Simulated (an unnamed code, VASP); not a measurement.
One calculation of V, two programs

Contents of POSCAR:

```
V
1.0
   -1.4498332104      1.4498332104      1.4498332104
    1.4498332104     -1.4498332104      1.4498332104
    1.4498332104      1.4498332104     -1.4498332104
V
1
Direct
    0.0000000000      0.0000000000      0.0000000000
```

The input INCAR.step1:

```
  ALGO = Normal
  EDIFF = 1E-5
  ENCUT = 550
  GGA = PE
  GGA_COMPAT = False
  ISMEAR = -1
  ISPIN = 2
  LASPH = True
  LCHARG = False
  LMAXMIX = 4
  LREAL = False
  LWAVE = True
  MAGMOM = 1
  NBANDS = 16
  NELM = 200
  PREC = Accurate
  SIGMA = 0.05
```

INCAR.step2

```
  ALGO = Normal
  EDIFF = 1E-6
  ENCUT = 550
  GGA_COMPAT = False
  ISIF = 2
  ISMEAR = -1
  ISPIN = 2
  ISTART = 1
  LASPH = True
  LCHARG = False
  LMAXMIX = 4
  LMIXTAU = True
  LORBIT = 11
  LREAL = False
  LWAVE = False
  MAGMOM = 1
  METAGGA = R2SCAN
  NBANDS = 16
  NELM = 200
  PREC = Accurate
  SIGMA = 0.05
```

The input KPOINTS:

```
k-points
0
Gamma
  24 24 24
```

Input for the unnamed code:

```yaml
crystal:
  lattice:
    - [-1.4498332577, 1.4498332577, 1.4498332577]
    - [1.4498332577, -1.4498332577, 1.4498332577]
    - [1.4498332577, 1.4498332577, -1.4498332577]
  atoms:
    - { symbol: V, position: [0.0, 0.0, 0.0], spin: 1.0 }
hamiltonian:
  xc: r2scan
  pseudopotentials:
    kind: paw
    paw:
      V: "pseudopotentials/V.paw"
basis:
  ecutwfc: 500
  fft_grid_basis: typed
kpoints:
  mp_grid: { grid: [24, 24, 24], shift: [0, 0, 0] }
magnetization:
  spin_polarized: true
scf:
  occupations: { method: fermi_dirac, width: 0.05 }
output:
  stress: true
```

Alike in both runs: task single point; functional r2SCAN; k mesh 24 × 24 × 24; occupations fermi-dirac, width 0.05 eV; collinear spin.

```csv
,VASP,unnamed code
version,VASP 6.6.1,unnamed code
potentials or method,"VASP PAW PBE potentials, release 64 (V_sv)","plane waves (500 eV) with PAW, scalar-relativistic"
plane-wave cutoff (eV),550,500
valence electrons in the cell,13,13
```

VASP gave:

```
pressure (GPa)           : 20.1
net moment per atom (μB) : 0.00
```

Task: Which values does the unnamed code return?

Result: Pressure (GPa): 19.0; net moment per atom (μB): 0.00.

VASP's potentials were made for PBE, not for r2SCAN. With one functional, cell and mesh, what is left measures potentials, basis and numerics. The unnamed code's warnings: seeded moment not kept, stability check not made.
